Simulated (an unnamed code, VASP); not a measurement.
Given: the input of a run of the unnamed code on ScSi2.

File input.yaml:

```yaml
crystal:
  lattice:
    - [3.66, 0.0, 0.0]
    - [-1.83, 3.1696529779, 0.0]
    - [0.0, 0.0, 3.87]
  atoms:
    - { symbol: Sc, position: [-0.000194, 0.002823, -0.012277] }
    - { symbol: Si, position: [0.674588, 0.346443, 0.509535] }
    - { symbol: Si, position: [0.323212, 0.674366, 0.499998] }
kpoints:
  mp_grid: { grid: [8, 8, 7] }
scf:
  occupations: { method: fermi_dirac, width: 0.05 }
hamiltonian:
  xc: pbe
  pseudopotentials: { kind: all_electron, lapw: { basis_error: 0.001 } }
output:
  forces: true
  stress: true
  eigenvalues: true
  populations: true
```

Potentials or basis: all-electron LAPW, scalar-relativistic.

Launch:

```bash
$ dft run input.yaml --threads 2 --pin off --max-ram 5120MiB --backend cpu --events-out ev --progress --plain --runs-dir out
```

Q: Translate it to VASP 6.6.1. Potentials there: VASP PAW PBE potentials, release 64 (Sc_sv, Si).

A: As run (the cutoff follows the program's own potentials):

File INCAR:

```
SYSTEM = ScSi2
  PREC = Accurate
  ENCUT = 520
  EDIFF = 1E-7
  ISMEAR = -1
  SIGMA = 0.05
  LREAL = .FALSE.
  LASPH = .TRUE.
  NELM = 60
  ALGO = Normal
  ISIF = 2
  LWAVE = .FALSE.
  LCHARG = .FALSE.
  GGA = PE
  NBANDS = 16
```

The input KPOINTS:

```
regular mesh
0
G
  8 8 7
  0 0 0
```

The input POSCAR:

```
ScSi2
1.0
    3.6600000000      0.0000000000      0.0000000000
   -1.8300000000      3.1696529779      0.0000000000
    0.0000000000      0.0000000000      3.8700000000
Sc Si
1 2
Direct
   -0.0001940000      0.0028230000     -0.0122770000
    0.6745880000      0.3464430000      0.5095350000
    0.3232120000      0.6743660000      0.4999980000
```

Potentials or basis: VASP PAW PBE potentials, release 64 (Sc_sv, Si).

Command:

```console
$ cat potpaw_PBE.64/Sc_sv/POTCAR potpaw_PBE.64/Si/POTCAR > POTCAR
$ mpirun -np 1 vasp_std > vasp.out
```

Both were run:

|  | VASP | unnamed code | unnamed code less VASP |
| --- | --- | --- | --- |
| gap on the k mesh at the Fermi level (eV) | none | none | - |
| pressure (GPa) | 25.7 | 25.5 | -0.12 |
| traceless stress, the component that is largest in VASP (GPa) | -24.32 | -24.44 | -0.116 |
| rms of the force components (eV/Å) | 0.800 | 0.802 | +0.0025 |

Atom by atom the forces differ by 0.004 eV/Å (rms over components). A gap of «none» marks a metal or a gap that the smearing closes. The unnamed code ran all-electron here, and VASP with PAW potentials.

Cost of the runs:

- unnamed code: 17 s of wall time on 2 threads of an AMD EPYC 9R45 (Zen 5), started by `dft run input.yaml --threads 2 --pin off --max-ram 5120MiB --backend cpu --events-out ev --progress --plain --runs-dir out`.

Each run was timed once on a host shared with other jobs, which can slow it. A time includes anything else that the run computed. The unnamed code was a development build. These times show the scale of the cost.
